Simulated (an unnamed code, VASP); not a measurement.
## YAuC2N2: VASP beside the unnamed code

File INCAR:

```
SYSTEM = YAuC2N2
PREC = Accurate
ENCUT = 600
EDIFF = 1E-7
ISMEAR = 0
SIGMA = 0.1
LREAL = .False.
LASPH = .True.
NELM = 120
ALGO = Normal
ISIF = 3
LWAVE = .False.
LCHARG = .False.
GGA = PE
IBRION = 2
NSW = 90
EDIFFG = -0.04
GGA_COMPAT = .False.
NELMIN = 4
```

KPOINTS

```
regular mesh
0
Gamma
  6 6 4
  0 0 0
```

POSCAR

```
YAuC2N2
1.0
    3.8053813215      0.0000000000      0.0000000000
   -1.8422138161      3.6590795541      0.0000000000
   -0.3811055051     -0.7775696020      6.9745961640
Y C Au N
1 2 1 2
Direct
    0.0000000000      0.0000000000      0.0000000000
    0.7447554082      0.4552674056      0.1635167373
    0.2552445918      0.5447325944      0.8364832627
    0.5000000000      0.0000000000      0.5000000000
    0.6070825979      0.1648458459      0.2372705769
    0.3929174021      0.8351541541      0.7627294231
```

Input for the unnamed code:

```yaml
crystal:
  lattice:
    - [3.8053813215, 0.0, 0.0]
    - [-1.8422138161, 3.6590795541, 0.0]
    - [-0.3811055051, -0.777569602, 6.974596164]
  atoms:
    - { symbol: "Y", position: [0.0, 0.0, 0.0] }
    - { symbol: C, position: [0.7447554082, 0.4552674056, 0.1635167373] }
    - { symbol: C, position: [0.2552445918, 0.5447325944, 0.8364832627] }
    - { symbol: Au, position: [0.5, 0.0, 0.5] }
    - { symbol: "N", position: [0.6070825979, 0.1648458459, 0.2372705769] }
    - { symbol: "N", position: [0.3929174021, 0.8351541541, 0.7627294231] }
basis:
  ecutwfc: 420
kpoints:
  mp_grid: { grid: [6, 6, 4] }
hamiltonian:
  xc: pbe
scf:
  occupations: { method: gaussian, width: 0.1 }
  lower_state_search: "off"
output:
  forces: true
  stress: true
  eigenvalues: true
relax:
  adjacent_minimum: "off"
  f_tol: 0.04
  max_steps: 70
  cell: { stress_tol: 0.4 }
```

Alike in both runs: task relaxation of cell and atoms; functional PBE; k mesh 6 × 6 × 4; occupations gaussian, width 0.1 eV; no spin polarisation.

```csv
,VASP,unnamed code
version,VASP 6.6.1,unnamed code
potentials or method,"VASP PAW PBE potentials, release 64 (Y_sv, C, Au, N)","scalar-relativistic, plane waves, PAW"
plane-wave cutoff (eV),600,420
valence electrons in the cell,40,48
```

The unnamed code gave:

```
gap on the k mesh at the Fermi level, each at its own relaxed structure (eV)  : none
relaxed volume (Å³/atom)                                                      : 16.18
relaxed length of the cell vector where the two differ most in proportion (Å) : 6.982
```

Which values does VASP return?

gap on the k mesh at the Fermi level, each at its own relaxed structure (eV): none; relaxed volume (Å³/atom): 16.10; relaxed length of the cell vector where the two differ most in proportion (Å): 6.955.

A gap of «none» marks a metal or a gap that the smearing closes. VASP's potentials hold 40 valence electrons a cell and the unnamed code's 48, so a difference there can come from the potentials and not from the codes.

Neither program's run includes spin-orbit coupling. Noted on VASP's run: the standard files for N, O and F lose accuracy on very short bonds.

Time and hardware:

|  | VASP | unnamed code |
| --- | --- | --- |
| wall time | not given | 43 s |
| run on | 1 core | 1 thread |
| processor | Intel Xeon 8259CL | Intel Xeon Platinum 8259CL (Skylake/Cascade Lake) |
| launch command | `mpirun -np 1 vasp_std > vasp.out` | `dft run input.yaml --threads 1 --pin off --max-ram 2560MiB --backend cpu --events-out ev --progress --plain --runs-dir out` |

Each run was timed once on a host shared with other jobs, which can slow it. The unnamed code's time covers its whole relaxation, of 4 steps. The unnamed code was a development build.
